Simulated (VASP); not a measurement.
# WSeS in VASP: single point with PBEsol+D3(BJ)

Aim: the single point of WSeS with PBEsol+D3(BJ).

All numbers are computed with VASP 6.6.1; they aren't measurements. Logs are shortened: lines on timing, memory, paths and dates and some standing lists are left out, and cuts for length are marked.

### 1 The cell of the first run

The cell holds a slab with vacuum, 3 atoms: a = 3.206 Å, b = 3.206 Å, c = 25.980 Å, α = 90.00°, β = 90.00°, γ = 120.00°.

### 2 Single point, PBEsol+D3(BJ)

INCAR reads:

```
SYSTEM = WSeS
  PREC = Accurate
  ENCUT = 400
  EDIFF = 1E-6
  ISMEAR = 0
  SIGMA = 0.04
  LREAL = .False.
  LASPH = .True.
  NELM = 120
  ALGO = Normal
  ISIF = 2
  LWAVE = .False.
  LCHARG = .True.
  LDIPOL = .True.
  IDIPOL = 3
  DIPOL = 0.5 0.5 0.360
  GGA = PS
  IVDW = 12
  LELF = .True.
  LVHAR = .True.
  LVACPOTAV = .True.
  NBANDS = 20
  GGA_COMPAT = .False.
  NELMDL = -8
```

KPOINTS reads:

```
regular mesh
0
Gamma
  12 12 1
  0 0 0
```

POSCAR reads:

```
WSeS
1.0
    3.2058396627      0.0000000000      0.0000000000
   -1.6029198314      2.7763385884      0.0000000000
    0.0000000000      0.0000000000     25.9800000000
S W Se
1 1 1
Direct
    0.6666666667      0.3333333333      0.2986438767
    0.3333333333      0.6666666667      0.3575726008
    0.6666666667      0.3333333333      0.4229279407
```

Potentials or basis: VASP PAW PBE potentials, release 64 (S, W_sv, Se).

The run is started by

```
$ cat potpaw_PBE.64/S/POTCAR potpaw_PBE.64/W_sv/POTCAR potpaw_PBE.64/Se/POTCAR > POTCAR
$ mpirun -np 1 vasp_std > vasp.out
```

OUTCAR:

```text
SYSTEM = WSeS
   PREC = Accurate
   ENCUT = 400
   EDIFF = 1E-6
   ISMEAR = 0
   LREAL = .False.
   LASPH = .True.
   NELM = 120
   ISIF = 2
   GGA = PS
   IVDW = 12
   NELMDL = -8
 IVDW          = 12

 ion  position               nearest neighbor table
   1  0.667  0.333  0.299-   2 2.40   2 2.40   2 2.40
   2  0.333  0.667  0.358-   1 2.40   1 2.40   1 2.40   3 2.51   3 2.51   3 2.51
   3  0.667  0.333  0.423-   2 2.51   2 2.51   2 2.51

  LATTYP: Found a hexagonal cell.
 ALAT       =     3.2058396627
 C/A-ratio  =     8.1039611252

  Lattice vectors:

 A1 = (   3.2058396627,   0.0000000000,   0.0000000000)
 A2 = (  -1.6029198314,   2.7763385884,   0.0000000000)
 A3 = (   0.0000000000,   0.0000000000,  25.9800000000)

Analysis of symmetry for initial positions (statically):
=====================================================================
 Subroutine PRICEL returns:
 Original cell was already a primitive cell.

 Routine SETGRP: Setting up the symmetry group for a
 hexagonal supercell.

 Subroutine GETGRP returns: Found  6 space group operations
 (whereof  6 operations were pure point group operations)
 out of a pool of 24 trial point group operations.

The static configuration has the point symmetry C_3v.

Analysis of symmetry for dynamics (positions and initial velocities):
=====================================================================
 Subroutine PRICEL returns:
 Original cell was already a primitive cell.

 Routine SETGRP: Setting up the symmetry group for a
 hexagonal supercell.

 Subroutine GETGRP returns: Found  6 space group operations
 (whereof  6 operations were pure point group operations)
 out of a pool of 24 trial point group operations.

The dynamic configuration has the point symmetry C_3v.

 Subroutine INISYM returns: Found  6 space group operations
 (whereof  6 operations are pure point group operations),
 and found     1 'primitive' translations

----------------------------------------------------------------------------------------

                                     Primitive cell

  volume of cell :     231.2349

  direct lattice vectors                    reciprocal lattice vectors
     3.205839663  0.000000000  0.000000000     0.311930759  0.180093308  0.000000000
    -1.602919831  2.776338588  0.000000000     0.000000000  0.360186616  0.000000000
     0.000000000  0.000000000 25.980000000     0.000000000  0.000000000  0.038491147

  length of vectors
     3.205839663  3.205839663 25.980000000     0.360186616  0.360186616  0.038491147

  position of ions in fractional coordinates (direct lattice)
     0.666666667  0.333333333  0.298643877
     0.333333333  0.666666667  0.357572601
     0.666666667  0.333333333  0.422927941

  ion indices of the primitive-cell ions
   primitive index   ion index
                 1           1
                 2           2
                 3           3

----------------------------------------------------------------------------------------

 KPOINTS: regular mesh

Automatic generation of k-mesh.
 Grid dimensions read from file:
 generate k-points for:   12   12    1

 Generating k-lattice:

  Cartesian coordinates                     Fractional coordinates (reciprocal lattice)
     0.025994230  0.015007776  0.000000000     0.083333333 -0.000000000  0.000000000
     0.000000000  0.030015551  0.000000000     0.000000000  0.083333333  0.000000000
     0.000000000  0.000000000  0.038491147     0.000000000  0.000000000  1.000000000

  Length of vectors
     0.030015551  0.030015551  0.038491147

  Shift w.r.t. Gamma in fractional coordinates (k-lattice)
     0.000000000  0.000000000  0.000000000

 Subroutine IBZKPT returns following result:
 ===========================================

 Found     19 irreducible k-points:

 Following reciprocal coordinates:
            Coordinates               Weight
  0.000000  0.000000  0.000000      1.000000
  0.083333  0.000000  0.000000      6.000000
  0.166667  0.000000  0.000000      6.000000
  0.250000  0.000000  0.000000      6.000000
  0.333333 -0.000000  0.000000      6.000000
  0.416667 -0.000000  0.000000      6.000000
[... 11 lines left out ...]
  0.333333  0.250000  0.000000     12.000000
  0.333333  0.333333  0.000000      2.000000
   k-points           NKPTS =     19   k-points in BZ     NKDIM =     19   number of bands    NBANDS=     20
   number of dos      NEDOS =    301   number of ions     NIONS =      3
   total plane-waves  NPLWV = 103680
   dimension x,y,z NGX =    24 NGY =   24 NGZ =  180
   dimension x,y,z NGXF=    48 NGYF=   48 NGZF=  360
   ions per type =               1   1   1
   NGX,Y,Z   is equivalent  to a cutoff of  12.45, 12.45, 11.52 a.u.
   NGXF,Y,Z  is equivalent  to a cutoff of  24.89, 24.89, 23.04 a.u.
 SYSTEM =  WSeS
   PREC   = accura    normal or accurate (medium, high low for compatibility)
   ISTART =      0    job   : 0-new  1-cont  2-samecut
   ICHARG =      2    charge: 1-file 2-atom 10-const
   ISPIN  =      1    spin polarized calculation?
   LNONCOLLINEAR =      F non collinear calculations
   LSORBIT =      F    spin-orbit coupling
   LASPH  =      T    aspherical Exc in radial PAW
   ENCUT  =  400.0 eV  29.40 Ry    5.42 a.u.   5.23  5.23 42.37*2*pi/ulx,y,z
   NELM   =    120;   NELMIN=  2; NELMDL= -8     # of ELM steps
   EDIFF  = 0.1E-05   stopping-criterion for ELM
   LREAL  =      F    real-space projection
   EDIFFG = 0.1E-04   stopping-criterion for IOM
   NSW    =      0    number of steps for IOM
   IBRION =     -1    ionic relax: 0-MD 1-quasi-New 2-CG
   NFREE  =      0    steps in history (QN), initial steepest desc. (CG)
   ISIF   =      2    stress and relaxation
   ISYM   =      2    0-nonsym 1-usesym 2-fastsym
   POTIM  = 0.5000    time-step for ionic-motion
   TEBEG  =    0.0;   TEEND  =   0.0 temperature during run
   PSTRESS=    0.0 pullay stress
   NELECT =      26.0000    total number of electrons
   NUPDOWN=      -1.0000    fix difference up-down
   EMIN   =  10.00;   EMAX   =-10.00  energy-range for DOS
   EFERMI =   0.00;   METHOD = LEGACY
   ISMEAR =     0;   SIGMA  =   0.04  broadening in eV -4-tet -1-fermi 0-gaus
   EFERMI_NEDOS =   21; number of points for ismear=-14 and -15
   IALGO  =     38    algorithm
   IMIX   =      4    mixing-type and parameters
     AMIX     =   0.40;   BMIX     =  1.00
     AMIX_MAG =   1.60;   BMIX_MAG =  1.00
  volume/ion in A,a.u.               =      77.08       520.15
  Fermi-wavevector in a.u.,A,eV,Ry     =   0.790160  1.493185  8.494827  0.624352
  Thomas-Fermi vector in A             =   1.895446
   LORBIT       =      0    0 simple, 1 ext, 2 COOP (PROOUT), +10 PAW based schemes
   GGA     = PS    functional components
   LHFCALC =     F    Hartree Fock is set to
   AEXX    =    0.0000 exact exchange contribution
   IVDW    =    12    specifies the selected vdW correction
   LEPSILON=     F    determine dielectric tensor
   LRPA    =     F    only Hartree local field effects (RPA)
 non-spin polarized calculation
 Gauss-broadening in eV      SIGMA  =   0.04
  energy-cutoff  :      400.00
  volume of cell :      231.23
 maximum number of plane-waves:      4240
 NGX is ok and might be reduce to    24
   NGX = 11   NGY = 11   NGZ = 85

 dipolmoment           0.000000      0.000000      0.000016 electrons x Angstroem

 number of electron      26.0000004 magnetization

 dipolmoment           0.000000      0.000000     -0.033080 electrons x Angstroem

 Free energy of the ion-electron system (eV)
  ---------------------------------------------------
  ext. energy  EPLUGINS =         0.00000000
  ---------------------------------------------------
  free energy    TOTEN  =       -24.21139791 eV

  energy without entropy =      -24.21139791  energy(sigma->0) =      -24.21139791

 E-fermi :  -2.2649     XC(G=0):  -3.0695

 val. band max:       -2.5781512907   @ k =   0.3333   0.3333   0.0000
 cond. band min:      -0.7561209889   @ k =   0.3333   0.3333   0.0000
 fundamental gap:      1.8220303018
 Fermi energy:        -2.2649117619

 k-point     1 :       0.0000    0.0000    0.0000
  band No.  band energies     occupation
      1     -76.4626      2.00000
      2     -40.7397      2.00000
      3     -40.5650      2.00000
      4     -40.5650      2.00000
      5     -17.5240      2.00000
      6     -15.9273      2.00000
[... 12 lines left out ...]
     19       2.6794      0.00000
     20       2.8814      0.00000

 k-point     2 :       0.0833    0.0000    0.0000
  band No.  band energies     occupation
      1     -76.4615      2.00000
      2     -40.7357      2.00000
      3     -40.5863      2.00000
      4     -40.5699      2.00000
      5     -17.4094      2.00000
      6     -15.8763      2.00000
[... 12 lines left out ...]
     19       2.9499      0.00000
     20       3.0192      0.00000

 k-point     3 :       0.1667    0.0000    0.0000
  band No.  band energies     occupation
      1     -76.4587      2.00000
      2     -40.7248      2.00000
      3     -40.6443      2.00000
      4     -40.5835      2.00000
      5     -17.0809      2.00000
      6     -15.7313      2.00000
[... 12 lines left out ...]
     19       3.4141      0.00000
     20       3.4251      0.00000

 k-point     4 :       0.2500    0.0000    0.0000
  band No.  band energies     occupation
      1     -76.4549      2.00000
      2     -40.7226      2.00000
      3     -40.7099      2.00000
      4     -40.6019      2.00000
      5     -16.5872      2.00000
      6     -15.5172      2.00000
[... 314 lines left out ...]
 k-point    18 :       0.3333    0.2500    0.0000
  band No.  band energies     occupation
      1     -76.4459      2.00000
      2     -40.8225      2.00000
      3     -40.7288      2.00000
      4     -40.6747      2.00000
      5     -15.1016      2.00000
      6     -14.8656      2.00000
[... 12 lines left out ...]
     19       4.9690      0.00000
     20       6.3126      0.00000

 k-point    19 :       0.3333    0.3333    0.0000
  band No.  band energies     occupation
      1     -76.4454      2.00000
      2     -40.7981      2.00000
      3     -40.7662      2.00000
      4     -40.6727      2.00000
      5     -15.0064      2.00000
      6     -14.8129      2.00000
[... 12 lines left out ...]
     19       4.3255      0.00000
     20       6.6023      0.00000

------------------------ aborting loop because EDIFF is reached ----------------------------------------

 Edisp (eV)   -0.80595

 E8    (eV) :    -0.5533

  FORCE on cell =-STRESS in cart. coord.  units (eV):
  Direction    XX          YY          ZZ          XY          YZ          ZX
  --------------------------------------------------------------------------------------
  -------------------------------------------------------------------------------------
  Total      -0.57172    -0.57172     0.29545     0.00000     0.00000    -0.00000
  in kB      -3.96132    -3.96132     2.04709     0.00000     0.00000    -0.00000
  external pressure =       -1.96 kB  Pullay stress =        0.00 kB

 VOLUME and BASIS-vectors are now :
 -----------------------------------------------------------------------------
  energy-cutoff  :      400.00
  volume of cell :      231.23
      direct lattice vectors                 reciprocal lattice vectors
     3.205839663  0.000000000  0.000000000     0.311930759  0.180093308  0.000000000
    -1.602919831  2.776338588  0.000000000     0.000000000  0.360186616  0.000000000
     0.000000000  0.000000000 25.980000000     0.000000000  0.000000000  0.038491147

 POSITION                                       TOTAL-FORCE (eV/Angst)
 -----------------------------------------------------------------------------------
      1.60292      0.92545      7.75877         0.000000     -0.000000     -0.035270
     -0.00000      1.85089      9.28974        -0.000000     -0.000000     -0.123752
      1.60292      0.92545     10.98767        -0.000000      0.000000      0.159021
 -----------------------------------------------------------------------------------
    total drift:                                0.000000      0.000000      0.000719

  FREE ENERGIE OF THE ION-ELECTRON SYSTEM (eV)
  ---------------------------------------------------
  free  energy   TOTEN  =       -25.0173476020 eV

  energy  without entropy=      -25.0173476020  energy(sigma->0) =      -25.01734760

 vacuum level on the upper side and lower side of the slab         2.539         3.212
```

Run time: 1.7 min. Hardware: 1 thread of Intel Xeon 8481C, shared host; peak memory 0.34 GiB.

Results:

| Property | Result |
| --- | --- |
| Free energy | -25.0173 eV |
| Largest force | 0.159 eV/Å |
| Band gap on the k mesh | 1.82 eV |
| Dispersion energy per atom | -0.269 eV |

Forces in eV/Å, atoms in the order of the input:
```
S    0.000  0.000 -0.035
W    0.000  0.000 -0.124
Se   0.000  0.000  0.159
```

Caveat: the PAW data sets were made with another functional, which shifts forces and pressure a little; spin-orbit coupling is left out, which moves the levels of the heavy elements.
